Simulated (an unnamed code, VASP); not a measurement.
Al4Ni4B in VASP and in the unnamed code

INCAR

```
PREC = Accurate ; ENCUT = 520
EDIFF = 1E-6 ; ISMEAR = -1
SIGMA = 0.1 ; LREAL = False
LASPH = True ; NELM = 120
ALGO = Normal ; ISIF = 2
LWAVE = False ; LCHARG = False
LDIPOL = True ; IDIPOL = 3
DIPOL = 0.5 0.5 0.480 ; GGA = PE
NBANDS = 38 ; GGA_COMPAT = False
NELMDL = -8
```

The input KPOINTS:

```
regular mesh
0
Gamma
  10 7 1
```

File POSCAR:

```
Al4Ni4B
1.0
    2.8621655562      0.0000000000      0.0000000000
    0.0000000000      4.0477133473      0.0000000000
    0.0000000000      0.0000000000     25.0715700210
Al Ni B
4 4 1
Direct
    0.0000000000      0.5000000000      0.3390294263
    0.0000000000      0.0000000000      0.4197525989
   -0.0002107790      0.5186155590      0.4981379962
   -0.0000676940      0.0032708522      0.5899439718
    0.5000000000      0.0000000000      0.3390294263
    0.5000000000      0.5000000000      0.4197525989
    0.5001262476      0.0239480685      0.5033849309
    0.4995531964      0.5271393520      0.5756880104
    0.5005823584      0.3027991244      0.6389504980
```

Input for the unnamed code:

```yaml
crystal:
  lattice:
    - [2.8621655562, 0.0, 0.0]
    - [0.0, 4.0477133473, 0.0]
    - [0.0, 0.0, 25.071570021]
  atoms:
    - { symbol: Al, position: [0.0, 0.5, 0.3390294263] }
    - { symbol: Ni, position: [0.5, 0.0, 0.3390294263] }
    - { symbol: Al, position: [0.0, 0.0, 0.4197525989] }
    - { symbol: Ni, position: [0.5, 0.5, 0.4197525989] }
    - { symbol: Al, position: [-0.000210779, 0.518615559, 0.4981379962] }
    - { symbol: Ni, position: [0.5001262476, 0.0239480685, 0.5033849309] }
    - { symbol: Al, position: [-6.7694e-05, 0.0032708522, 0.5899439718] }
    - { symbol: Ni, position: [0.4995531964, 0.527139352, 0.5756880104] }
    - { symbol: B, position: [0.5005823584, 0.3027991244, 0.638950498] }
kpoints:
  mp_grid: { grid: [10, 7, 1] }
hamiltonian:
  xc: pbe
scf:
  occupations: { method: fermi_dirac, width: 0.01 }
output:
  forces: true
  eigenvalues: true
efield:
  axis: 3
  dipole_correction: true
  ramp_width: 0.04
```

Alike in both runs: task single point; functional PBE; k mesh 10 × 7 × 1; no spin polarisation.

```csv
,VASP,unnamed code
version,VASP 6.6.1,unnamed code
potentials or method,"VASP PAW PBE potentials, release 64 (Al, Ni, B)","scalar-relativistic, plane waves, PAW"
plane-wave cutoff (eV),520,420
occupations,"fermi-dirac, width 0.1 eV","fermi-dirac, width 0.01 eV"
valence electrons in the cell,55,87
```

```tsv
	VASP	unnamed code	unnamed code less VASP
gap on the k mesh at the Fermi level (eV)	none	none	-
rms of the force components (eV/Å)	0.178	0.179	+0.0012
```

A gap of «none» marks a metal or a gap that the smearing closes. VASP's potentials hold 55 valence electrons a cell and the unnamed code's 87, so a difference there can come from the potentials and not from the codes.

How long it took:

- unnamed code: 24 s of wall time on 2 threads of an Intel Xeon Platinum 8375C (Ice Lake), started by `dft run input.yaml --threads 2 --pin off --max-ram 5120MiB --backend cpu --events-out ev --progress --plain --runs-dir out`.

Each time is that of a single run on a host shared with other jobs, which can slow it. A time includes anything else that the run computed. The unnamed code was a development build. These times show the scale of the cost.
